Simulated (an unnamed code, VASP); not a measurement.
**MgZr2Au2 in VASP and in the unnamed code**

File INCAR:

```
ALGO = Normal ; EDIFF = 1E-6
EDIFFG = -0.04 ; ENCUT = 600
GGA = PE ; IBRION = 2
ISIF = 3 ; ISMEAR = 0
LASPH = True ; LCHARG = False
LREAL = False ; LWAVE = False
NELM = 100 ; NSW = 90
PREC = Accurate ; SIGMA = 0.1
```

The input KPOINTS:

```
k-points
0
Gamma
  6 6 6
```

Contents of POSCAR:

```
MgZr2Au2
1.0
   -2.0176162264      2.0176162264      5.2937455446
    2.0176162264     -2.0176162264      5.2937455446
    2.0176162264      2.0176162264     -5.2937455446
Mg Zr Au
1 2 2
Direct
    0.0000000000      0.0000000000      0.0000000000
    0.2500000000      0.7500000000      0.5000000000
    0.7500000000      0.2500000000      0.5000000000
    0.6260000000      0.6260000000      0.0000000000
    0.3740000000      0.3740000000      0.0000000000
```

Input for the unnamed code:

```yaml
crystal:
  lattice:
    - [-2.0176162264, 2.0176162264, 5.2937455446]
    - [2.0176162264, -2.0176162264, 5.2937455446]
    - [2.0176162264, 2.0176162264, -5.2937455446]
  atoms:
    - { symbol: Mg, position: [0.0, 0.0, 0.0] }
    - { symbol: Zr, position: [0.25, 0.75, 0.5] }
    - { symbol: Zr, position: [0.75, 0.25, 0.5] }
    - { symbol: Au, position: [0.626, 0.626, 0.0] }
    - { symbol: Au, position: [0.374, 0.374, 0.0] }
basis:
  ecutwfc: 420
kpoints:
  mp_grid: { grid: [6, 6, 6] }
hamiltonian:
  xc: pbe
scf:
  occupations: { method: gaussian, width: 0.1 }
  lower_state_search: "off"
output:
  forces: true
  stress: true
  eigenvalues: true
relax:
  adjacent_minimum: "off"
  f_tol: 0.04
  max_steps: 70
  cell: { stress_tol: 0.4 }
```

Alike in both runs: task relaxation of cell and atoms; functional PBE; k mesh 6 × 6 × 6; occupations gaussian, width 0.1 eV; no spin polarisation.

|  | VASP | unnamed code |
| --- | --- | --- |
| version | VASP 6.6.1 | unnamed code |
| potentials or method | VASP PAW PBE potentials, release 64 (Mg, Zr_sv, Au), cutoff 600 eV | scalar-relativistic, plane waves, PAW |
| valence electrons in the cell | 48 | 72 |

|  | VASP | unnamed code | unnamed code less VASP |
| --- | --- | --- | --- |
| gap on the k mesh at the Fermi level, each at its own relaxed structure (eV) | none | none | - |
| relaxed volume (Å³/atom) | 22.73 | 22.79 | +0.065 |
| relaxed length of the cell vector where the two differ most in proportion (Å) | 7.129 | 7.105 | -0.0239 |

A gap of «none» marks a metal or a gap that the smearing closes. VASP's potentials hold 48 valence electrons a cell and the unnamed code's 72, so a difference there can come from the potentials and not from the codes.

The k mesh is coarse, so the values compare programs but aren't converged. Neither program's run includes spin-orbit coupling. Noted on VASP's run: the volume moved by over 15 %.

Run times:

- unnamed code: 96 s of wall time on 1 thread of an Arm Neoverse V2, started by `dft run input.yaml --threads 1 --pin off --max-ram 2560MiB --backend cpu --events-out ev --progress --plain --runs-dir out`.

Each run was timed once on a shared host, so it is rough. The unnamed code's time covers its whole relaxation, of 11 steps. The unnamed code was a development build. These times show the scale of the cost.
